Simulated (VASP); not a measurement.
# TiAl (P4/mmm) in VASP: a series of runs

Runs on TiAl. Level: PBE. Tasks: single point.

Program: VASP 6.6.1. These are calculated values, not measurements. Logs are shortened: lines on timing, memory, paths and dates and some standing lists are left out, and cuts for length are marked.

## 1. The cell of the first run

It takes space group P4/mmm (No. 123, tetragonal). The conventional cell has a = 2.824 Å, b = 2.824 Å, c = 4.069 Å, α = 90.00°, β = 90.00°, γ = 90.00°. Ti (site symmetry 4/mmm) has 4 Ti at 2.82 Å and 8 Al at 2.85 Å within 3.7 Å. Within 3.7 Å of Al (site symmetry 4/mmm) lie 4 Al at 2.82 Å and 8 Ti at 2.85 Å.

## 2. Single point, PBE

Input file INCAR:

```
ALGO = Normal
EDIFF = 1E-6
ENCUT = 500
GGA = PE
GGA_COMPAT = F
ISIF = 2
ISMEAR = 0
LASPH = T
LCHARG = F
LREAL = F
LWAVE = F
NBANDS = 14
NELM = 120
PREC = Accurate
SIGMA = 0.1
```

Input file KPOINTS:

```
k-points
0
Gamma
  14 14 10
```

Input file POSCAR:

```
TiAl
1.0
    1.9972158116     -1.9972158116      0.0000000000
    1.9972158116      1.9972158116      0.0000000000
    0.0000000000      0.0000000000      4.0690048131
Ti Al
1 1
Direct
    0.0000000000      0.0000000000      0.0000000000
    0.5000000000      0.5000000000      0.5000000000
```

Potentials or basis: VASP PAW PBE potentials, release 64 (Ti_sv, Al).

Launch:

```sh
cat potpaw_PBE.64/Ti_sv/POTCAR potpaw_PBE.64/Al/POTCAR > POTCAR
mpirun -np 1 vasp_std > vasp.out
```

OUTCAR:

```text
EDIFF = 1E-6
   ENCUT = 500
   GGA = PE
   ISIF = 2
   ISMEAR = 0
   LASPH = T
   LREAL = F
   NELM = 120
   PREC = Accurate

 ion  position               nearest neighbor table
   1  0.000  0.000  0.000-   2 2.85   2 2.85   2 2.85   2 2.85   2 2.85   2 2.85   2 2.85   2 2.85

   2  0.500  0.500  0.500-   1 2.85   1 2.85   1 2.85   1 2.85   1 2.85   1 2.85   1 2.85   1 2.85

  LATTYP: Found a simple tetragonal cell.
 ALAT       =     2.8244896878
 C/A-ratio  =     1.4406159211

  Lattice vectors:

 A1 = (   1.9972158116,  -1.9972158116,   0.0000000000)
 A2 = (   1.9972158116,   1.9972158116,   0.0000000000)
 A3 = (   0.0000000000,   0.0000000000,   4.0690048131)

Analysis of symmetry for initial positions (statically):
=====================================================================
 Subroutine PRICEL returns:
 Original cell was already a primitive cell.

 Routine SETGRP: Setting up the symmetry group for a
 simple tetragonal supercell.

 Subroutine GETGRP returns: Found 16 space group operations
 (whereof 16 operations were pure point group operations)
 out of a pool of 16 trial point group operations.

The static configuration has the point symmetry D_4h.

Analysis of symmetry for dynamics (positions and initial velocities):
=====================================================================
 Subroutine PRICEL returns:
 Original cell was already a primitive cell.

 Routine SETGRP: Setting up the symmetry group for a
 simple tetragonal supercell.

 Subroutine GETGRP returns: Found 16 space group operations
 (whereof 16 operations were pure point group operations)
 out of a pool of 16 trial point group operations.

The dynamic configuration has the point symmetry D_4h.

 Subroutine INISYM returns: Found 16 space group operations
 (whereof 16 operations are pure point group operations),
 and found     1 'primitive' translations

----------------------------------------------------------------------------------------

                                     Primitive cell

  volume of cell :      32.4615

  direct lattice vectors                    reciprocal lattice vectors
     1.997215812 -1.997215812  0.000000000     0.250348509 -0.250348509  0.000000000
     1.997215812  1.997215812  0.000000000     0.250348509  0.250348509  0.000000000
     0.000000000  0.000000000  4.069004813     0.000000000  0.000000000  0.245760338

  length of vectors
[... 87 lines left out ...]
   NFREE  =      0    steps in history (QN), initial steepest desc. (CG)
   ISIF   =      2    stress and relaxation
   ISYM   =      2    0-nonsym 1-usesym 2-fastsym
   POTIM  = 0.5000    time-step for ionic-motion
   TEBEG  =    0.0;   TEEND  =   0.0 temperature during run
   PSTRESS=    0.0 pullay stress
   NELECT =      15.0000    total number of electrons
   NUPDOWN=      -1.0000    fix difference up-down
   EMIN   =  10.00;   EMAX   =-10.00  energy-range for DOS
   EFERMI =   0.00;   METHOD = LEGACY
   ISMEAR =     0;   SIGMA  =   0.10  broadening in eV -4-tet -1-fermi 0-gaus
   EFERMI_NEDOS =   21; number of points for ismear=-14 and -15
   IALGO  =     38    algorithm
   IMIX   =      4    mixing-type and parameters
     AMIX     =   0.40;   BMIX     =  1.00
     AMIX_MAG =   1.60;   BMIX_MAG =  1.00
  volume/ion in A,a.u.               =      16.23       109.53
  Fermi-wavevector in a.u.,A,eV,Ry     =   1.265656  2.391744 21.794987  1.601886
  Thomas-Fermi vector in A             =   2.398898
   LORBIT       =      0    0 simple, 1 ext, 2 COOP (PROOUT), +10 PAW based schemes
   GGA     = PE    functional components
   LHFCALC =     F    Hartree Fock is set to
   AEXX    =    0.0000 exact exchange contribution
   IVDW    =     0    specifies the selected vdW correction
   LEPSILON=     F    determine dielectric tensor
   LRPA    =     F    only Hartree local field effects (RPA)
 non-spin polarized calculation
 Gauss-broadening in eV      SIGMA  =   0.10
  energy-cutoff  :      500.00
  volume of cell :       32.46
 maximum number of plane-waves:       850
 NGX is ok and might be reduce to    24

 number of electron      15.0000001 magnetization

 Free energy of the ion-electron system (eV)
  ---------------------------------------------------
  ext. energy  EPLUGINS =         0.00000000
  ---------------------------------------------------
  free energy    TOTEN  =       -12.39537285 eV

  energy without entropy =      -12.38678120  energy(sigma->0) =      -12.39107702

 E-fermi :   8.3284     XC(G=0): -11.0342

 val. band max:        8.3234357367   @ k =   0.2143   0.1429   0.5000
 cond. band min:       8.3504381383   @ k =   0.4286   0.2857   0.0000
 fundamental gap:      0.0270024016
 Fermi energy:         8.3284272921

 k-point     1 :       0.0000    0.0000    0.0000
  band No.  band energies     occupation
      1     -48.3136      2.00000
      2     -24.7099      2.00000
      3     -24.2672      2.00000
      4     -24.2672      2.00000
      5      -0.7186      2.00000
      6       6.4563      2.00000
      7       7.4782      2.00000
      8       7.9577      2.00000
      9      10.4696      0.00000
     10      10.4696      0.00000
     11      11.6130      0.00000
     12      14.4778      0.00000
     13      16.6764      0.00000
     14      16.6764      0.00000
[... 377 lines left out ...]
      1     -48.2451      2.00000
      2     -24.6425      2.00000
      3     -24.6287      2.00000
      4     -24.4118      2.00000
      5       2.4549      2.00000
      6       6.5721      2.00000
      7       7.2427      2.00000
      8       8.2945      1.36886
      9       9.2804      0.00000
     10       9.6584      0.00000
     11      11.9060      0.00000
     12      14.1690      0.00000
     13      14.7843      0.00000
     14      15.2860      0.00000

 [... further k-points ...]
[... 5 lines left out ...]
  --------------------------------------------------------------------------------------
  -------------------------------------------------------------------------------------
  Total       -0.0266155     -0.0266155      0.0336704      0.0000000     -0.0000000      0.0000000
  in kB       -1.3136397     -1.3136397      1.6618450      0.0000000     -0.0000000      0.0000000
  external PRESSURE =      -0.3218114 kB  Pullay stress =       0.0000000 kB

 VOLUME and BASIS-vectors are now :
 -----------------------------------------------------------------------------
  energy-cutoff  :      500.00
  volume of cell :       32.46
      direct lattice vectors                 reciprocal lattice vectors
     1.997215812 -1.997215812  0.000000000     0.250348509 -0.250348509  0.000000000
     1.997215812  1.997215812  0.000000000     0.250348509  0.250348509  0.000000000
     0.000000000  0.000000000  4.069004813     0.000000000  0.000000000  0.245760338

 POSITION                                       TOTAL-FORCE (eV/Angst)
 -----------------------------------------------------------------------------------
      0.00000      0.00000      0.00000         0.000000      0.000000      0.000000
      1.99722      0.00000      2.03450        -0.000000     -0.000000      0.000000
 -----------------------------------------------------------------------------------
    total drift:                                0.000000      0.000000      0.000000

  FREE ENERGIE OF THE ION-ELECTRON SYSTEM (eV)
  ---------------------------------------------------
  free  energy   TOTEN  =       -12.3953728540 eV

  energy  without entropy=      -12.3867811951  energy(sigma->0) =      -12.39107702
```

OSZICAR:

```text
N       E                     dE             d eps       ncg     rms          rms(c)
DAV:   1     0.981076146539E+02    0.98108E+02   -0.69543E+03  6066   0.105E+03
DAV:   2    -0.839416105585E+01   -0.10650E+03   -0.10219E+03  6354   0.293E+02
DAV:   3    -0.138434800397E+02   -0.54493E+01   -0.53227E+01  9090   0.646E+01
DAV:   4    -0.139957769826E+02   -0.15230E+00   -0.15174E+00  6976   0.943E+00
DAV:   5    -0.140014218756E+02   -0.56449E-02   -0.56430E-02  9092   0.169E+00    0.965E+00
DAV:   6    -0.125873484643E+02    0.14141E+01   -0.58337E+00  7088   0.305E+01    0.352E+00
DAV:   7    -0.124126093017E+02    0.17474E+00   -0.63833E-01  6616   0.987E+00    0.197E+00
DAV:   8    -0.124016909473E+02    0.10918E-01   -0.13385E-01  7392   0.425E+00    0.779E-01
DAV:   9    -0.123967894263E+02    0.49015E-02   -0.41267E-02  6674   0.295E+00    0.389E-01
DAV:  10    -0.123955580012E+02    0.12314E-02   -0.29459E-03  7074   0.700E-01    0.118E-01
DAV:  11    -0.123953809961E+02    0.17701E-03   -0.12699E-03  7408   0.414E-01    0.641E-02
DAV:  12    -0.123953746354E+02    0.63607E-05   -0.64545E-05  6814   0.941E-02    0.246E-02
DAV:  13    -0.123953732623E+02    0.13731E-05   -0.23750E-06  7346   0.151E-02    0.114E-02
DAV:  14    -0.123953728540E+02    0.40825E-06   -0.21625E-06  6424   0.193E-02
   1 F= -.12395373E+02 E0= -.12391077E+02  d E =-.859166E-02
```

stdout:

```text
POSCAR found type information on POSCAR TiAl
 POSCAR found :  2 types and       2 ions
 scaLAPACK will be used
 LDA part: xc-table for (Slater+PW92), standard interpolation
 POSCAR, INCAR and KPOINTS ok, starting setup
 FFT: planning ... GRIDC
 FFT: planning ... GRID_SOFT
 FFT: planning ... GRID
 WAVECAR not read
 entering main loop
```

Run time: 2.3 min. Hardware: 1 thread of Intel Xeon 8481C, shared host; peak memory 0.22 GiB.

Results:

```yaml
Free_energy: -12.3954 eV
Pressure: 0.0 GPa
Band_gap_on_the_k_mesh: zero (an odd number of electrons rules out a gap without spin polarisation)
```

## 3. Single point, PBE

Input file INCAR:

```
SYSTEM = TiAl
PREC = Accurate
ENCUT = 500
EDIFF = 1E-6
ISMEAR = 0
SIGMA = 0.1
LREAL = .FALSE.
LASPH = .TRUE.
NELM = 120
ALGO = Normal
ISIF = 2
LWAVE = .FALSE.
LCHARG = .TRUE.
GGA = PE
LELF = .TRUE.
LVHAR = .TRUE.
NBANDS = 14
GGA_COMPAT = .FALSE.
```

Input file KPOINTS:

```
Automatic mesh
0
G
  16 16 10
  0 0 0
```

POSCAR is that of step 2.

Potentials or basis: VASP PAW PBE potentials, release 64 (Ti_sv, Al).

Launch:

```sh
cat potpaw_PBE.64/Ti_sv/POTCAR potpaw_PBE.64/Al/POTCAR > POTCAR
mpirun -np 1 vasp_std > vasp.out
```

OUTCAR:

```text
SYSTEM = TiAl
   PREC = Accurate
   ENCUT = 500
   EDIFF = 1E-6
   ISMEAR = 0
   LREAL = .FALSE.
   LASPH = .TRUE.
   NELM = 120
   ISIF = 2
   GGA = PE

 ion  position               nearest neighbor table
   1  0.000  0.000  0.000-   2 2.85   2 2.85   2 2.85   2 2.85   2 2.85   2 2.85   2 2.85   2 2.85

   2  0.500  0.500  0.500-   1 2.85   1 2.85   1 2.85   1 2.85   1 2.85   1 2.85   1 2.85   1 2.85

  LATTYP: Found a simple tetragonal cell.
 ALAT       =     2.8244896878
 C/A-ratio  =     1.4406159211

  Lattice vectors:

 A1 = (   1.9972158116,  -1.9972158116,   0.0000000000)
 A2 = (   1.9972158116,   1.9972158116,   0.0000000000)
 A3 = (   0.0000000000,   0.0000000000,   4.0690048131)

Analysis of symmetry for initial positions (statically):
=====================================================================
 Subroutine PRICEL returns:
 Original cell was already a primitive cell.

 Routine SETGRP: Setting up the symmetry group for a
 simple tetragonal supercell.

 Subroutine GETGRP returns: Found 16 space group operations
 (whereof 16 operations were pure point group operations)
 out of a pool of 16 trial point group operations.

The static configuration has the point symmetry D_4h.

Analysis of symmetry for dynamics (positions and initial velocities):
=====================================================================
 Subroutine PRICEL returns:
 Original cell was already a primitive cell.

 Routine SETGRP: Setting up the symmetry group for a
 simple tetragonal supercell.

 Subroutine GETGRP returns: Found 16 space group operations
 (whereof 16 operations were pure point group operations)
 out of a pool of 16 trial point group operations.

The dynamic configuration has the point symmetry D_4h.

 Subroutine INISYM returns: Found 16 space group operations
 (whereof 16 operations are pure point group operations),
 and found     1 'primitive' translations

----------------------------------------------------------------------------------------
[... 118 lines left out ...]
   GGA     = PE    functional components
   LHFCALC =     F    Hartree Fock is set to
   AEXX    =    0.0000 exact exchange contribution
   IVDW    =     0    specifies the selected vdW correction
   LEPSILON=     F    determine dielectric tensor
   LRPA    =     F    only Hartree local field effects (RPA)
 non-spin polarized calculation
 Gauss-broadening in eV      SIGMA  =   0.10
  energy-cutoff  :      500.00
  volume of cell :       32.46
 maximum number of plane-waves:       850
 NGX is ok and might be reduce to    24

 number of electron      15.0000001 magnetization

 Free energy of the ion-electron system (eV)
  ---------------------------------------------------
  ext. energy  EPLUGINS =         0.00000000
  ---------------------------------------------------
  free energy    TOTEN  =       -12.39646111 eV

  energy without entropy =      -12.38686193  energy(sigma->0) =      -12.39166152

 E-fermi :   8.3127     XC(G=0): -11.0343

 val. band max:        8.3107923230   @ k =   0.2500   0.1875   0.2000
 cond. band min:       8.3127196834   @ k =   0.3750   0.1875   0.0000
 fundamental gap:      0.0019273604
 Fermi energy:         8.3127009327

 k-point     1 :       0.0000    0.0000    0.0000
  band No.  band energies     occupation
      1     -48.3176      2.00000
      2     -24.7138      2.00000
      3     -24.2710      2.00000
      4     -24.2710      2.00000
      5      -0.7179      2.00000
      6       6.4544      2.00000
      7       7.4756      2.00000
      8       7.9578      2.00000
      9      10.4662      0.00000
     10      10.4662      0.00000
     11      11.6094      0.00000
     12      14.4763      0.00000
     13      16.6774      0.00000
     14      16.6774      0.00000
[... 377 lines left out ...]
      1     -48.2518      2.00000
      2     -24.7337      2.00000
      3     -24.6487      2.00000
      4     -24.2963      2.00000
      5       3.9253      2.00000
      6       4.0911      2.00000
      7       6.7910      2.00000
      8       8.3952      0.24356
      9       9.5151      0.00000
     10      10.1115      0.00000
     11      12.5661      0.00000
     12      14.3572      0.00000
     13      14.3770      0.00000
     14      16.1065      0.00000

 [... further k-points ...]
[... 5 lines left out ...]
  --------------------------------------------------------------------------------------
  -------------------------------------------------------------------------------------
  Total       -0.0036094     -0.0036094     -0.0047326      0.0000000     -0.0000000      0.0000000
  in kB       -0.1781449     -0.1781449     -0.2335823      0.0000000     -0.0000000      0.0000000
  external PRESSURE =      -0.1966240 kB  Pullay stress =       0.0000000 kB

 VOLUME and BASIS-vectors are now :
 -----------------------------------------------------------------------------
  energy-cutoff  :      500.00
  volume of cell :       32.46
      direct lattice vectors                 reciprocal lattice vectors
     1.997215812 -1.997215812  0.000000000     0.250348509 -0.250348509  0.000000000
     1.997215812  1.997215812  0.000000000     0.250348509  0.250348509  0.000000000
     0.000000000  0.000000000  4.069004813     0.000000000  0.000000000  0.245760338

 POSITION                                       TOTAL-FORCE (eV/Angst)
 -----------------------------------------------------------------------------------
      0.00000      0.00000      0.00000        -0.000000      0.000000      0.000000
      1.99722      0.00000      2.03450         0.000000     -0.000000      0.000000
 -----------------------------------------------------------------------------------
    total drift:                                0.000000      0.000000      0.000000

  FREE ENERGIE OF THE ION-ELECTRON SYSTEM (eV)
  ---------------------------------------------------
  free  energy   TOTEN  =       -12.3964611134 eV

  energy  without entropy=      -12.3868619284  energy(sigma->0) =      -12.39166152
```

OSZICAR:

```text
N       E                     dE             d eps       ncg     rms          rms(c)
DAV:   1     0.973388739761E+02    0.97339E+02   -0.69517E+03  7584   0.105E+03
DAV:   2    -0.836872491877E+01   -0.10571E+03   -0.10146E+03  7836   0.294E+02
DAV:   3    -0.138459693834E+02   -0.54772E+01   -0.53538E+01 11558   0.645E+01
DAV:   4    -0.139954507898E+02   -0.14948E+00   -0.14904E+00  8654   0.947E+00
DAV:   5    -0.140009978525E+02   -0.55471E-02   -0.55454E-02 11292   0.171E+00    0.965E+00
DAV:   6    -0.125782202993E+02    0.14228E+01   -0.56250E+00  8908   0.304E+01    0.348E+00
DAV:   7    -0.124132550254E+02    0.16497E+00   -0.63788E-01  8276   0.973E+00    0.196E+00
DAV:   8    -0.124030611558E+02    0.10194E-01   -0.13144E-01  9246   0.425E+00    0.783E-01
DAV:   9    -0.123977527514E+02    0.53084E-02   -0.40696E-02  8362   0.294E+00    0.369E-01
DAV:  10    -0.123966806688E+02    0.10721E-02   -0.26194E-03  9002   0.653E-01    0.123E-01
DAV:  11    -0.123964702313E+02    0.21044E-03   -0.13322E-03  9204   0.434E-01    0.651E-02
DAV:  12    -0.123964636618E+02    0.65696E-05   -0.66097E-05  8468   0.946E-02    0.253E-02
DAV:  13    -0.123964617787E+02    0.18830E-05   -0.26370E-06  9512   0.161E-02    0.121E-02
DAV:  14    -0.123964611134E+02    0.66527E-06   -0.26622E-06  8172   0.214E-02
   1 F= -.12396461E+02 E0= -.12391662E+02  d E =-.959919E-02
```

stdout:

```text
POSCAR found type information on POSCAR TiAl
 POSCAR found :  2 types and       2 ions
 scaLAPACK will be used
 LDA part: xc-table for (Slater+PW92), standard interpolation
 POSCAR, INCAR and KPOINTS ok, starting setup
 FFT: planning ... GRIDC
 FFT: planning ... GRID_SOFT
 FFT: planning ... GRID
 WAVECAR not read
 entering main loop
```

It used 110 s of CPU time on 1 thread of Intel Xeon 8481C, with other jobs on the host.

Results:

- Free energy: -12.3965 eV
- Pressure: 0.0 GPa
- Band gap on the k mesh: zero (an odd number of electrons rules out a gap without spin polarisation)

The gap in the log of VASP goes by the Fermi energy; the results here count the filled bands.